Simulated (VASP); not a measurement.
# CsHS (P1) in VASP: further runs, part 2 of 2

VASP 6.6.1. Earlier steps stand in the parts before.

### Step 3. Single point, PBEsol

INCAR reads:

```
SYSTEM = CsHS
PREC     = Accurate       ! precision mode
ENCUT    = 520            ! plane-wave cutoff, eV
EDIFF    = 1E-6           ! SCF threshold, eV
ISMEAR   = -1             ! smearing method
SIGMA    = 0.002          ! smearing width, eV
LREAL    = Auto         
LASPH    = .TRUE.         ! aspherical terms in the spheres
NELM     = 100            ! most SCF steps
ALGO     = Normal         ! electronic algorithm
ISIF     = 2              ! what is computed and relaxed
LWAVE    = .FALSE.        ! write WAVECAR
LCHARG   = .FALSE.        ! write CHGCAR
GGA      = PS             ! functional
NBANDS   = 82             ! bands
```

KPOINTS reads:

```
Automatic mesh
0
G
  1 1 1
  0 0 0
```

POSCAR reads:

```
CsHS
1.0
    8.4761210000      0.0000000000      0.0000000000
    0.0000000000      8.4761210000      0.0000000000
    0.0000000000      0.0000000000      9.3461460000
Cs H S
8 8 8
Direct
    0.5210520237      0.0435694582      0.2430092575
   -0.0092023226     -0.0054152129      0.2354981401
   -0.0315238539     -0.0586235142      0.6423182347
   -0.0239614324      0.5319650345      0.3244973918
    0.0457048690      0.5381942990      0.8301817669
    0.5010074774      0.5451904238      0.8599694462
    0.5310683979      0.4692830600      0.2704644246
    0.4368625696     -0.0151248431      0.6330309841
    0.1930718073      0.2245248741      0.0420280188
    0.3210312831      0.6752735125      0.4814604865
    0.2580071710      0.8792701284      0.0536691809
    0.4042887071      0.4838180106      0.5394309055
    0.7279391127      0.5361886646      0.6042918653
    0.6716633705      0.0811102154     -0.1253243850
    0.6238230908      0.2891534937      0.5332037398
    0.7302160977      0.8253185626     -0.0191629791
    0.7458010569      0.1666564222     -0.0364963269
    0.1785958459      0.2828298463      0.1845787558
    0.2989693045      0.3638928703      0.5961173729
    0.7506617709      0.1952544094      0.5063049518
    0.2938136442      0.7854536291      0.3786480545
    0.6736454093      0.6727369748      0.5752638574
    0.7846159818      0.7154333922      0.0640905888
    0.2660769000      0.8875404209     -0.0887959593
```

Potentials or basis: VASP PAW PBE potentials, release 64 (Cs_sv, H, S).

The run is started by

```
cat potpaw_PBE.64/Cs_sv/POTCAR potpaw_PBE.64/H/POTCAR potpaw_PBE.64/S/POTCAR > POTCAR
mpirun -np 1 vasp_gam > vasp.out
```

OUTCAR:

```text
SYSTEM = CsHS
   PREC = Accurate
   ENCUT = 520
   EDIFF = 1E-6
   ISMEAR = -1
   LREAL = Auto
   LASPH = .TRUE.
   NELM = 100
   ISIF = 2
   GGA = PS

 ion  position               nearest neighbor table
   1  0.521  0.044  0.243-
   2  0.991  0.995  0.235-  18 2.95
   3  0.968  0.941  0.642-
   4  0.976  0.532  0.324-
   5  0.046  0.538  0.830-
   6  0.501  0.545  0.860-
   7  0.531  0.469  0.270-
   8  0.437  0.985  0.633-
   9  0.193  0.225  0.042-  18 1.43
  10  0.321  0.675  0.481-  21 1.36
  11  0.258  0.879  0.054-  24 1.34
  12  0.404  0.484  0.539-  19 1.45
  13  0.728  0.536  0.604-  22 1.27
  14  0.672  0.081  0.875-  17 1.27
  15  0.624  0.289  0.533-  20 1.36
  16  0.730  0.825  0.981-  23 1.30
  17  0.746  0.167  0.964-  14 1.27
  18  0.179  0.283  0.185-   9 1.43   2 2.95
  19  0.299  0.364  0.596-  12 1.45
  20  0.751  0.195  0.506-  15 1.36
  21  0.294  0.785  0.379-  10 1.36
  22  0.674  0.673  0.575-  13 1.27
  23  0.785  0.715  0.064-  16 1.30
  24  0.266  0.888  0.911-  11 1.34

  LATTYP: Found a simple tetragonal cell.
 ALAT       =     8.4761210000
 C/A-ratio  =     1.1026442402

  Lattice vectors:

 A1 = (   8.4761210000,   0.0000000000,   0.0000000000)
 A2 = (   0.0000000000,   8.4761210000,   0.0000000000)
 A3 = (   0.0000000000,   0.0000000000,   9.3461460000)

Analysis of symmetry for initial positions (statically):
=====================================================================
 Subroutine PRICEL returns:
 Original cell was already a primitive cell.

 Routine SETGRP: Setting up the symmetry group for a
 simple tetragonal supercell.

 Subroutine GETGRP returns: Found  1 space group operations
 (whereof  1 operations were pure point group operations)
 out of a pool of 16 trial point group operations.

[... 153 lines left out ...]
     AMIX     =   0.40;   BMIX     =  1.00
     AMIX_MAG =   1.60;   BMIX_MAG =  1.00
  volume/ion in A,a.u.               =      27.98       188.80
  Fermi-wavevector in a.u.,A,eV,Ry     =   0.942184  1.780470 12.078045  0.887711
  Thomas-Fermi vector in A             =   2.069769
   LORBIT       =      0    0 simple, 1 ext, 2 COOP (PROOUT), +10 PAW based schemes
   GGA     = PS    functional components
   LHFCALC =     F    Hartree Fock is set to
   AEXX    =    0.0000 exact exchange contribution
   IVDW    =     0    specifies the selected vdW correction
   LEPSILON=     F    determine dielectric tensor
   LRPA    =     F    only Hartree local field effects (RPA)
 non-spin polarized calculation
  energy-cutoff  :      520.00
  volume of cell :      671.47
 maximum number of plane-waves:      9062
 NGX is ok and might be reduce to    64
   NGX = 31   NGY = 31   NGZ = 35

 number of electron     127.9999995 magnetization

 Free energy of the ion-electron system (eV)
  ---------------------------------------------------
  ext. energy  EPLUGINS =         0.00000000
  ---------------------------------------------------
  free energy    TOTEN  =       -84.88205073 eV

  energy without entropy =      -84.88205073  energy(sigma->0) =      -84.88205073

 E-fermi :   0.6529     XC(G=0):  -7.8703

 val. band max:        0.6046200821   @ k =   0.0000   0.0000   0.0000
 cond. band min:       3.3169219204   @ k =   0.0000   0.0000   0.0000
 fundamental gap:      2.7123018384
 Fermi energy:         0.6528645926

 k-point     1 :       0.0000    0.0000    0.0000
  band No.  band energies     occupation
      1     -20.7796      2.00000
      2     -20.5856      2.00000
      3     -20.4753      2.00000
      4     -20.2448      2.00000
      5     -20.1862      2.00000
      6     -20.1202      2.00000
[... 68 lines left out ...]
     75       5.2219      0.00000
     76       5.3199      0.00000
 [bands above 76 left out]

------------------------ aborting loop because EDIFF is reached ----------------------------------------

  FORCE on cell =-STRESS in cart. coord.  units (eV):
  Direction    XX          YY          ZZ          XY          YZ          ZX
  --------------------------------------------------------------------------------------
  -------------------------------------------------------------------------------------
  Total        6.0351436      9.8098038      5.3598985      0.9622638     -1.0781685      2.1490923
  in kB       14.4002932     23.4069079     12.7891091      2.2960317     -2.5725889      5.1278912
  external PRESSURE =      16.8654367 kB  Pullay stress =       0.0000000 kB

 VOLUME and BASIS-vectors are now :
 -----------------------------------------------------------------------------
  energy-cutoff  :      520.00
  volume of cell :      671.47
      direct lattice vectors                 reciprocal lattice vectors
     8.476121000  0.000000000  0.000000000     0.117978495  0.000000000  0.000000000
     0.000000000  8.476121000  0.000000000     0.000000000  0.117978495  0.000000000
     0.000000000  0.000000000  9.346146000     0.000000000  0.000000000  0.106995975

 POSITION                                       TOTAL-FORCE (eV/Angst)
 -----------------------------------------------------------------------------------
      4.41650      0.36930      2.27120         0.073900     -0.112375     -0.570339
      8.39812      8.43022      2.20100        -0.711480     -0.561141     -0.147388
      8.20892      7.97922      6.00320         0.127402      0.091131      0.523344
      8.27302      4.50900      3.03280        -0.173191      0.235582      0.441033
      0.38740      4.56180      7.75900        -0.314261     -0.299329      0.248956
      4.24660      4.62110      8.03740         0.063776     -0.282632      0.259584
[... 16 lines left out ...]
      6.65050      6.06410      0.59900         0.404317     -1.390617      1.038850
      2.25530      7.52290      8.51625        -0.132180     -0.069366     -0.249326
 -----------------------------------------------------------------------------------
    total drift:                                0.000577      0.002090      0.001811

  FREE ENERGIE OF THE ION-ELECTRON SYSTEM (eV)
  ---------------------------------------------------
  free  energy   TOTEN  =       -84.8820507263 eV

  energy  without entropy=      -84.8820507263  energy(sigma->0) =      -84.88205073
```

OSZICAR:

```text
N       E                     dE             d eps       ncg     rms          rms(c)
DAV:   1     0.118032109150E+04    0.11803E+04   -0.58071E+04   164   0.138E+03
DAV:   2     0.565241273113E+02   -0.11238E+04   -0.10815E+04   230   0.257E+02
DAV:   3    -0.870790276601E+02   -0.14360E+03   -0.14294E+03   192   0.998E+01
DAV:   4    -0.907445570202E+02   -0.36655E+01   -0.36536E+01   192   0.189E+01
DAV:   5    -0.908213826160E+02   -0.76826E-01   -0.76658E-01   192   0.268E+00    0.212E+01
DAV:   6    -0.856208077779E+02    0.52006E+01   -0.91822E+00   184   0.685E+00    0.130E+01
DAV:   7    -0.848972438281E+02    0.72356E+00   -0.70421E+00   208   0.580E+00    0.431E+00
DAV:   8    -0.848811880906E+02    0.16056E-01   -0.12437E+00   192   0.270E+00    0.136E+00
DAV:   9    -0.848749828212E+02    0.62053E-02   -0.10768E-01   192   0.880E-01    0.698E-01
DAV:  10    -0.848778171108E+02   -0.28343E-02   -0.96960E-03   192   0.289E-01    0.473E-01
DAV:  11    -0.848818314722E+02   -0.40144E-02   -0.79973E-03   184   0.284E-01    0.123E-01
DAV:  12    -0.848817616286E+02    0.69844E-04   -0.75230E-04   200   0.788E-02    0.125E-01
DAV:  13    -0.848819329795E+02   -0.17135E-03   -0.27078E-04   192   0.482E-02    0.598E-02
DAV:  14    -0.848820315879E+02   -0.98608E-04   -0.12384E-04   184   0.357E-02    0.267E-02
DAV:  15    -0.848820458687E+02   -0.14281E-04   -0.42948E-05   224   0.173E-02    0.104E-02
DAV:  16    -0.848820491166E+02   -0.32478E-05   -0.28981E-06   152   0.547E-03    0.455E-03
DAV:  17    -0.848820505179E+02   -0.14014E-05   -0.18196E-06   136   0.423E-03    0.253E-03
DAV:  18    -0.848820507263E+02   -0.20835E-06   -0.72408E-07   128   0.281E-03
   1 F= -.84882051E+02 E0= -.84882051E+02  d E =-.335704E-11
```

stdout:

```text
POSCAR found type information on POSCAR CsH S
 POSCAR found :  3 types and      24 ions
 scaLAPACK will be used
 -----------------------------------------------------------------------------
|                                                                             |
|                                                                             |
|     You enforced a specific xc type in the INCAR file but a different       |
|     I HOPE YOU KNOW WHAT YOU ARE DOING!                                     |
|                                                                             |
 -----------------------------------------------------------------------------

 LDA part: xc-table for (Slater+PW92), standard interpolation
 POSCAR, INCAR and KPOINTS ok, starting setup
 FFT: planning ... GRIDC
 FFT: planning ... GRID_SOFT
 FFT: planning ... GRID
 WAVECAR not read
 entering main loop
```

Run time: 90 s. Hardware: 1 thread of Intel Xeon Platinum 8259CL at 2.50GHz (Skylake/Cascade Lake), shared host; peak memory 0.6 GiB.

Results:

* Free energy: -84.8821 eV
* Pressure: 1.7 GPa
* Largest force: 2.703 eV/Å
* Band gap on the k mesh: 2.71 eV

Forces in eV/Å, atoms in the order of the input:
```
Cs   0.074 -0.112 -0.570
Cs  -0.711 -0.561 -0.147
Cs   0.127  0.091  0.523
Cs  -0.173  0.236  0.441
Cs  -0.314 -0.299  0.249
Cs   0.064 -0.283  0.260
Cs  -0.042  0.249 -0.074
Cs   0.446  0.456  0.289
H   -0.127  0.307  1.286
H   -0.065 -0.015 -0.003
H   -0.069 -0.165  0.434
H   -1.000 -1.194  0.898
H    0.856 -2.185  0.498
H   -1.328 -1.415 -1.579
H   -0.007 -0.104  0.125
H   -0.494  1.237 -0.846
S    1.387  1.730  1.547
S    1.239  0.127 -1.929
S    0.955  1.215 -0.891
S    0.006  0.433 -0.397
S   -0.591 -0.412 -0.186
S   -0.504  2.124 -0.719
S    0.404 -1.391  1.039
S   -0.132 -0.069 -0.249
```

Stress tensor (GPa, compression positive):
```
 1.44  0.23  0.51
 0.23  2.34 -0.26
 0.51 -0.26  1.28
```

Caveat: the k points lie up to 0.74 Å⁻¹ apart; the PAW data sets were made with another functional, which shifts forces and pressure a little; spin-orbit coupling is left out, which moves the levels of the heavy elements. A k mesh can miss the band edges.
